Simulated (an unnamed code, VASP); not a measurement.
**MoSeS in VASP and in the unnamed code**

```
S Mo Se
1.0
     3.18132    0.00000    0.00000
    -1.59066    2.75511    0.00000
     0.00000    0.00000   30.20000
S Mo Se
1 1 1
Direct
  0.66667 0.33333 0.23181
  0.33333 0.66667 0.28210
  0.66667 0.33333 0.33807
```

Alike in both runs: functional LDA; k mesh 12 × 12 × 1; occupations gaussian, width 0.03 eV; no spin polarisation.

The unnamed code relaxed the structure, and its values are those at the end. VASP's run is a single point on that final structure, the one shown.

```csv
,VASP,unnamed code
version,VASP 6.6.1,unnamed code
potentials or method,"VASP PAW LDA potentials, release 64 (S, Mo_sv, Se), cutoff 400 eV","scalar-relativistic, plane waves, PAW"
valence electrons in the cell,26,36
```

```csv
,VASP,unnamed code,unnamed code less VASP
gap on the k mesh at the Fermi level (eV),1.76,1.76,-0.004
least direct gap on the mesh (eV),1.76,1.76,-0.004
rms of the force components (eV/Å),0.034,0.000,-0.0339
```

LDA's correlation is that of Perdew and Zunger in VASP and of Perdew and Wang (1992) in the unnamed code. VASP's potentials hold 26 valence electrons a cell and the unnamed code's 36, so a difference there can come from the potentials and not from the codes. The unnamed code's warnings: slab cell height set, structure snapped to symmetry.

Time and hardware:

- unnamed code: 88 s of wall time on 2 threads of an AMD EPYC 7R43 (Zen 3), started by `dft run input.yaml --threads 2 --pin off --max-ram 5120MiB --backend cpu --events-out ev --progress --plain --runs-dir out`.

Each run was timed once on a shared host, so it is rough. The unnamed code's time covers its whole relaxation, of 6 steps. The unnamed code was a development build.
